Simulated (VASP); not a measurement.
# HfZr3Te8 in VASP: a series of runs

The runs below take HfZr3Te8 through single point, with PBE.

All numbers are computed with VASP 6.6.1; they aren't measurements. Logs are shortened: lines on timing, memory, paths and dates and some standing lists are left out, and cuts for length are marked.

## (1) The cell of the first run

The structure is trigonal, space group P-3m1 (No. 164). The conventional cell has a = 3.972 Å, b = 3.972 Å, c = 28.346 Å, α = 90.00°, β = 90.00°, γ = 120.00°. Zr (site symmetry 3m) has 6 Te at 2.92 Å within 3.8 Å. Zr (site symmetry -3m) has 6 Te at 2.92 Å within 3.8 Å. Hf (site symmetry -3m) has 6 Te at 2.90 Å within 3.8 Å. Te (site symmetry 3m) has 3 Zr at 2.92 Å within 3.8 Å. Within 3.8 Å of Te (site symmetry 3m) lie 3 Zr at 2.92 Å. Within 3.8 Å of Te (site symmetry 3m) lie 3 Zr at 2.92 Å. Te (site symmetry 3m) has 3 Hf at 2.90 Å within 3.8 Å.

## (2) Single point, PBE

INCAR reads:

```
PREC     = Accurate       # precision mode
ENCUT    = 520            # plane-wave cutoff, eV
EDIFF    = 1E-7           # SCF threshold, eV
ISMEAR   = 0              # smearing method
SIGMA    = 0.2            # smearing width, eV
LREAL    = F              # projectors in reciprocal space
LASPH    = T              # aspherical terms in the spheres
NELM     = 80             # most SCF steps
ALGO     = Normal         # electronic algorithm
ISIF     = 2              # what is computed and relaxed
LWAVE    = F              # write WAVECAR
LCHARG   = F              # write CHGCAR
GGA      = PE             # functional
NBANDS   = 59             # bands
```

KPOINTS reads:

```
regular mesh
0
Gamma
  6 6 1
```

POSCAR reads:

```
HfZr3Te8
1.0
    3.9717152732     -0.0000000289      0.0000000000
   -1.9858576116      3.4396063376      0.0000000000
    0.0000000000      0.0000000000     28.3462845000
Zr Hf Te
3 1 8
Direct
    0.0000000000      0.0000000000      0.7512670000
    0.0000000000      0.0000000000      0.0000000000
    0.0000000000      0.0000000000      0.2487330000
    0.0000000000      0.0000000000      0.5000000000
    0.3333333333      0.6666666667      0.8148030000
    0.3333333333      0.6666666667      0.0635590000
    0.3333333333      0.6666666667      0.3123330000
    0.3333333333      0.6666666667      0.5625950000
    0.6666666667      0.3333333333      0.9364410000
    0.6666666667      0.3333333333      0.1851970000
    0.6666666667      0.3333333333      0.4374050000
    0.6666666667      0.3333333333      0.6876670000
```

Potentials or basis: VASP PAW PBE potentials, release 64 (Zr_sv, Hf_pv, Te).

Command:

```bash
$ cat potpaw_PBE.64/Zr_sv/POTCAR potpaw_PBE.64/Hf_pv/POTCAR potpaw_PBE.64/Te/POTCAR > POTCAR
$ mpirun -np 1 vasp_std > vasp.out
```

OUTCAR:

```text
PREC = Accurate
   ENCUT = 520
   EDIFF = 1E-7
   ISMEAR = 0
   LREAL = F
   LASPH = T
   NELM = 80
   ISIF = 2
   GGA = PE

 ion  position               nearest neighbor table
   1  0.000  0.000  0.751-   5 2.92   5 2.92   5 2.92  12 2.92  12 2.92  12 2.92
   2  0.000  0.000  0.000-   6 2.92   9 2.92   6 2.92   9 2.92   9 2.92   6 2.92
   3  0.000  0.000  0.249-  10 2.92  10 2.92  10 2.92   7 2.92   7 2.92   7 2.92
   4  0.000  0.000  0.500-   8 2.90  11 2.90   8 2.90  11 2.90  11 2.90   8 2.90
   5  0.333  0.667  0.815-   1 2.92   1 2.92   1 2.92
   6  0.333  0.667  0.064-   2 2.92   2 2.92   2 2.92
   7  0.333  0.667  0.312-   3 2.92   3 2.92   3 2.92
   8  0.333  0.667  0.563-   4 2.90   4 2.90   4 2.90
   9  0.667  0.333  0.936-   2 2.92   2 2.92   2 2.92
  10  0.667  0.333  0.185-   3 2.92   3 2.92   3 2.92
  11  0.667  0.333  0.437-   4 2.90   4 2.90   4 2.90
  12  0.667  0.333  0.688-   1 2.92   1 2.92   1 2.92

  LATTYP: Found a hexagonal cell.
 ALAT       =     3.9717152732
 C/A-ratio  =     7.1370384205

  Lattice vectors:

 A1 = (   3.9717152732,  -0.0000000289,   0.0000000000)
 A2 = (  -1.9858576116,   3.4396063376,   0.0000000000)
 A3 = (   0.0000000000,   0.0000000000,  28.3462845000)

Analysis of symmetry for initial positions (statically):
=====================================================================
 Subroutine PRICEL returns:
 Original cell was already a primitive cell.

 Routine SETGRP: Setting up the symmetry group for a
 hexagonal supercell.

 Subroutine GETGRP returns: Found 12 space group operations
 (whereof 12 operations were pure point group operations)
 out of a pool of 24 trial point group operations.

The static configuration has the point symmetry D_3d.

Analysis of symmetry for dynamics (positions and initial velocities):
=====================================================================
 Subroutine PRICEL returns:
 Original cell was already a primitive cell.

 Routine SETGRP: Setting up the symmetry group for a
 hexagonal supercell.

 Subroutine GETGRP returns: Found 12 space group operations
 (whereof 12 operations were pure point group operations)
 out of a pool of 24 trial point group operations.

The dynamic configuration has the point symmetry D_3d.

 Subroutine INISYM returns: Found 12 space group operations
 (whereof 12 operations are pure point group operations),
 and found     1 'primitive' translations

----------------------------------------------------------------------------------------

                                     Primitive cell

  volume of cell :     387.2425

  direct lattice vectors                    reciprocal lattice vectors
     3.971715273 -0.000000029  0.000000000     0.251780386  0.145365471  0.000000000
    -1.985857612  3.439606338  0.000000000     0.000000002  0.290730946  0.000000000
     0.000000000  0.000000000 28.346284500     0.000000000  0.000000000  0.035277992

  length of vectors
     3.971715273  3.971715273 28.346284500     0.290730946  0.290730946  0.035277992

  position of ions in fractional coordinates (direct lattice)
     0.000000000  0.000000000  0.751267000
     0.000000000  0.000000000  0.000000000
     0.000000000  0.000000000  0.248733000
     0.000000000  0.000000000  0.500000000
     0.333333333  0.666666667  0.814803000
     0.333333333  0.666666667  0.063559000
     0.333333333  0.666666667  0.312333000
     0.333333333  0.666666667  0.562595000
     0.666666667  0.333333333  0.936441000
     0.666666667  0.333333333  0.185197000
     0.666666667  0.333333333  0.437405000
     0.666666667  0.333333333  0.687667000

  ion indices of the primitive-cell ions
   primitive index   ion index
                 1           1
                 2           2
                 3           3
                 4           4
                 5           5
                 6           6
                 7           7
                 8           8
                 9           9
                10          10
                11          11
                12          12

----------------------------------------------------------------------------------------

 KPOINTS: regular mesh

Automatic generation of k-mesh.
 Grid dimensions read from file:
 generate k-points for:    6    6    1

 Generating k-lattice:

  Cartesian coordinates                     Fractional coordinates (reciprocal lattice)
     0.041963398  0.024227579  0.000000000     0.166666667  0.000000000  0.000000000
     0.000000000  0.048455158  0.000000000     0.000000000  0.166666667  0.000000000
     0.000000000  0.000000000  0.035277992     0.000000000  0.000000000  1.000000000

  Length of vectors
     0.048455158  0.048455158  0.035277992

  Shift w.r.t. Gamma in fractional coordinates (k-lattice)
     0.000000000  0.000000000  0.000000000

 Subroutine IBZKPT returns following result:
 ===========================================

 Found      7 irreducible k-points:

 Following reciprocal coordinates:
            Coordinates               Weight
  0.000000  0.000000  0.000000      1.000000
  0.166667  0.000000  0.000000      6.000000
  0.333333  0.000000  0.000000      6.000000
  0.500000  0.000000  0.000000      3.000000
  0.166667  0.166667  0.000000      6.000000
  0.333333  0.166667  0.000000     12.000000
  0.333333  0.333333  0.000000      2.000000
   k-points           NKPTS =      7   k-points in BZ     NKDIM =      7   number of bands    NBANDS=     59
   number of dos      NEDOS =    301   number of ions     NIONS =     12
   total plane-waves  NPLWV = 194400
   dimension x,y,z NGX =    30 NGY =   30 NGZ =  216
   dimension x,y,z NGXF=    60 NGYF=   60 NGZF=  432
   ions per type =               3   1   8
   NGX,Y,Z   is equivalent  to a cutoff of  12.56, 12.56, 12.67 a.u.
   NGXF,Y,Z  is equivalent  to a cutoff of  25.11, 25.11, 25.34 a.u.
 SYSTEM =  unknown system
   PREC   = accura    normal or accurate (medium, high low for compatibility)
   ISTART =      0    job   : 0-new  1-cont  2-samecut
   ICHARG =      2    charge: 1-file 2-atom 10-const
   ISPIN  =      1    spin polarized calculation?
   LNONCOLLINEAR =      F non collinear calculations
   LSORBIT =      F    spin-orbit coupling
   LASPH  =      T    aspherical Exc in radial PAW
   ENCUT  =  520.0 eV  38.22 Ry    6.18 a.u.   7.38  7.38 52.71*2*pi/ulx,y,z
   NELM   =     80;   NELMIN=  2; NELMDL= -5     # of ELM steps
   EDIFF  = 0.1E-06   stopping-criterion for ELM
   LREAL  =      F    real-space projection
   EDIFFG = 0.1E-05   stopping-criterion for IOM
   NSW    =      0    number of steps for IOM
   IBRION =     -1    ionic relax: 0-MD 1-quasi-New 2-CG
   NFREE  =      0    steps in history (QN), initial steepest desc. (CG)
   ISIF   =      2    stress and relaxation
   ISYM   =      2    0-nonsym 1-usesym 2-fastsym
   POTIM  = 0.5000    time-step for ionic-motion
   TEBEG  =    0.0;   TEEND  =   0.0 temperature during run
   PSTRESS=    0.0 pullay stress
   NELECT =      94.0000    total number of electrons
   NUPDOWN=      -1.0000    fix difference up-down
   EMIN   =  10.00;   EMAX   =-10.00  energy-range for DOS
   EFERMI =   0.00;   METHOD = LEGACY
   ISMEAR =     0;   SIGMA  =   0.20  broadening in eV -4-tet -1-fermi 0-gaus
   EFERMI_NEDOS =   21; number of points for ismear=-14 and -15
   IALGO  =     38    algorithm
   IMIX   =      4    mixing-type and parameters
     AMIX     =   0.40;   BMIX     =  1.00
     AMIX_MAG =   1.60;   BMIX_MAG =  1.00
  volume/ion in A,a.u.               =      32.27       217.77
  Fermi-wavevector in a.u.,A,eV,Ry     =   1.021229  1.929843 14.189633  1.042909
  Thomas-Fermi vector in A             =   2.154842
   LORBIT       =      0    0 simple, 1 ext, 2 COOP (PROOUT), +10 PAW based schemes
   GGA     = PE    functional components
   LHFCALC =     F    Hartree Fock is set to
   AEXX    =    0.0000 exact exchange contribution
   IVDW    =     0    specifies the selected vdW correction
   LEPSILON=     F    determine dielectric tensor
   LRPA    =     F    only Hartree local field effects (RPA)
 non-spin polarized calculation
 Gauss-broadening in eV      SIGMA  =   0.20
  energy-cutoff  :      520.00
  volume of cell :      387.24
 maximum number of plane-waves:     10491
 NGX is ok and might be reduce to    30
   NGX = 15   NGY = 15   NGZ =105

 number of electron      94.0000005 magnetization

 Free energy of the ion-electron system (eV)
  ---------------------------------------------------
  ext. energy  EPLUGINS =         0.00000000
  ---------------------------------------------------
  free energy    TOTEN  =       -71.12068337 eV

  energy without entropy =      -71.04789161  energy(sigma->0) =      -71.08428749

 E-fermi :   5.4578     XC(G=0):  -9.1986

 val. band max:        5.3277144406   @ k =   0.5000   0.0000   0.0000
 cond. band min:       5.4843153451   @ k =   0.5000   0.0000   0.0000
 fundamental gap:      0.1566009045
 Fermi energy:         5.4577700803

 k-point     1 :       0.0000    0.0000    0.0000
  band No.  band energies     occupation
      1     -44.1190      2.00000
      2     -44.1190      2.00000
      3     -44.1144      2.00000
      4     -26.1234      2.00000
      5     -26.1234      2.00000
      6     -26.1220      2.00000
[... 51 lines left out ...]
     58       6.6373      0.00000
     59       6.7790      0.00000

 k-point     2 :       0.1667    0.0000    0.0000
  band No.  band energies     occupation
      1     -44.1174      2.00000
      2     -44.1174      2.00000
      3     -44.1129      2.00000
      4     -26.1397      2.00000
      5     -26.1272      2.00000
      6     -26.1185      2.00000
[... 299 lines left out ...]
     58       7.7742      0.00000
     59       7.9191      0.00000

 k-point     7 :       0.3333    0.3333    0.0000
  band No.  band energies     occupation
      1     -44.1120      2.00000
      2     -44.1120      2.00000
      3     -44.1075      2.00000
      4     -26.1683      2.00000
      5     -26.1683      2.00000
      6     -26.1060      2.00000
[... 51 lines left out ...]
     58       7.6546      0.00000
     59       7.6546      0.00000

------------------------ aborting loop because EDIFF is reached ----------------------------------------

  FORCE on cell =-STRESS in cart. coord.  units (eV):
  Direction    XX          YY          ZZ          XY          YZ          ZX
  --------------------------------------------------------------------------------------
  -------------------------------------------------------------------------------------
  Total       -0.1686897     -0.1686897      0.0415966      0.0000000      0.0000000      0.0000000
  in kB       -0.6979369     -0.6979369      0.1721019      0.0000000      0.0000000      0.0000000
  external PRESSURE =      -0.4079240 kB  Pullay stress =       0.0000000 kB

 VOLUME and BASIS-vectors are now :
 -----------------------------------------------------------------------------
  energy-cutoff  :      520.00
  volume of cell :      387.24
      direct lattice vectors                 reciprocal lattice vectors
     3.971715273 -0.000000029  0.000000000     0.251780386  0.145365471  0.000000000
    -1.985857612  3.439606338  0.000000000     0.000000002  0.290730946  0.000000000
     0.000000000  0.000000000 28.346284500     0.000000000  0.000000000  0.035277992

 POSITION                                       TOTAL-FORCE (eV/Angst)
 -----------------------------------------------------------------------------------
      0.00000      0.00000     21.29563        -0.000000     -0.000000      0.003618
      0.00000      0.00000      0.00000        -0.000000     -0.000000      0.000000
      0.00000      0.00000      7.05066        -0.000000     -0.000000     -0.003618
      0.00000      0.00000     14.17314        -0.000000     -0.000000      0.000000
      0.00000      2.29307     23.09664         0.000000     -0.000000      0.002275
      0.00000      2.29307      1.80166        -0.000000      0.000000      0.005119
      0.00000      2.29307      8.85348        -0.000000     -0.000000      0.005074
      0.00000      2.29307     15.94748         0.000000     -0.000000     -0.011655
      1.98586      1.14654     26.54462        -0.000000     -0.000000     -0.005119
      1.98586      1.14654      5.24965         0.000000      0.000000     -0.002275
      1.98586      1.14654     12.39881        -0.000000      0.000000      0.011655
      1.98586      1.14654     19.49280        -0.000000     -0.000000     -0.005074
 -----------------------------------------------------------------------------------
    total drift:                                0.000000     -0.000000      0.000000

  FREE ENERGIE OF THE ION-ELECTRON SYSTEM (eV)
  ---------------------------------------------------
  free  energy   TOTEN  =       -71.1206833679 eV

  energy  without entropy=      -71.0478916107  energy(sigma->0) =      -71.08428749
```

Wall time 5.9 min (1 thread of AMD EPYC 9R45 (Zen 5), shared host); peak memory 0.49 GiB.

Results:

- Free energy: -71.1207 eV
- Pressure: 0.0 GPa
- Largest force: 0.012 eV/Å
- Band gap on the k mesh: zero (bands 47 and 48 overlap by 0.66 eV)

Forces in eV/Å, atoms in the order of the input:
```
Zr   0.000  0.000  0.004
Zr   0.000  0.000  0.000
Zr   0.000  0.000 -0.004
Hf   0.000  0.000  0.000
Te   0.000  0.000  0.002
Te   0.000  0.000  0.005
Te   0.000  0.000  0.005
Te   0.000  0.000 -0.012
Te   0.000  0.000 -0.005
Te   0.000  0.000 -0.002
Te   0.000  0.000  0.012
Te   0.000  0.000 -0.005
```

Caveat: spin-orbit coupling is left out, which moves the levels of the heavy elements; this functional lacks dispersion, which binds the layers, so the pressure and a relaxed spacing across them are unreliable.

## (3) Single point, PBE

This run uses another cell than the first one, of 32.47 Å³/atom.

INCAR reads:

```
ALGO = Normal ; EDIFF = 1E-6
ENCUT = 520 ; GGA = PE
ISIF = 2 ; ISMEAR = 0
LASPH = T ; LCHARG = F
LREAL = F ; LWAVE = F
NBANDS = 59 ; NELM = 80
PREC = Accurate ; SIGMA = 0.2
```

KPOINTS reads:

```
k-points
0
Gamma
  6 6 1
```

POSCAR reads:

```
HfZr3Te8
1.0
    3.9647491577      0.0004011149      0.0047764534
   -1.9820612193      3.4375314096      0.0025936097
    0.0307424940      0.0425534254     28.5909601639
Zr Hf Te
3 1 8
Direct
   -0.0001705213      0.0013338689      0.7514894546
   -0.0033063631     -0.0028908329     -0.0001639673
   -0.0013600204     -0.0011978171      0.2484647753
    0.0041850615      0.0031089184      0.5002225403
    0.3313040957      0.6652317360      0.8145475535
    0.3281943150      0.6618330920      0.0629362332
    0.3297877103      0.6634165608      0.3116754060
    0.3354398047      0.6671496942      0.5624770276
    0.6663592836      0.3329485522      0.9367321384
    0.6675303467      0.3344824598      0.1853468022
    0.6730017646      0.3383968111      0.4379467629
    0.6690345226      0.3361869567      0.6883252734
```

Potentials or basis: VASP PAW PBE potentials, release 64 (Zr_sv, Hf_pv, Te).

Command:

```bash
$ cat potpaw_PBE.64/Zr_sv/POTCAR potpaw_PBE.64/Hf_pv/POTCAR potpaw_PBE.64/Te/POTCAR > POTCAR
$ mpirun -np 1 vasp_std > vasp.out
```

It took 9 min on 1 thread of AMD EPYC 9R45 (Zen 5), shared host; peak memory 0.67 GiB.

It converged, with:

```yaml
Free_energy: -71.1202 eV
Pressure: 0.0 GPa
Largest_force: 0.044 eV/Å
Band_gap_on_the_k_mesh: zero (bands 47 and 48 overlap by 0.69 eV)
```

Forces in eV/Å, atoms in the order of the input:
```
Zr   0.009 -0.007 -0.001
Zr   0.006  0.004  0.000
Zr  -0.001  0.002 -0.001
Hf   0.002 -0.005 -0.003
Te  -0.001  0.010  0.005
Te   0.003  0.006  0.006
Te   0.004  0.007 -0.009
Te  -0.001  0.011 -0.041
Te  -0.009 -0.009 -0.005
Te  -0.003 -0.008  0.008
Te  -0.003 -0.008  0.043
Te  -0.007 -0.002 -0.002
```

Stress tensor (GPa, compression positive):
```
 0.02 -0.01  0.00
-0.01 -0.03  0.03
 0.00  0.03 -0.11
```

Levels at points of the mesh, in eV from the Fermi level:
```
           k point  band 43  band 44  band 45  band 46  band 47  band 48  band 49  band 50  band 51  band 52
(0.00, 0.00, 0.00)     0.46     0.49     0.50     0.55     0.56     0.71     0.78     0.79     0.79     0.79
(0.50, 0.00, 0.00)    -1.16    -1.06    -0.87    -0.79    -0.69    -0.12     0.03     0.05     0.12     2.11
(0.00, 0.50, 0.00)    -1.15    -1.05    -0.86    -0.78    -0.68    -0.13     0.02     0.05     0.12     2.11
(0.50, 0.50, 0.00)    -1.15    -1.06    -0.87    -0.79    -0.69    -0.12     0.03     0.05     0.12     2.11
```

Caveat: spin-orbit coupling is left out, which moves the levels of the heavy elements.
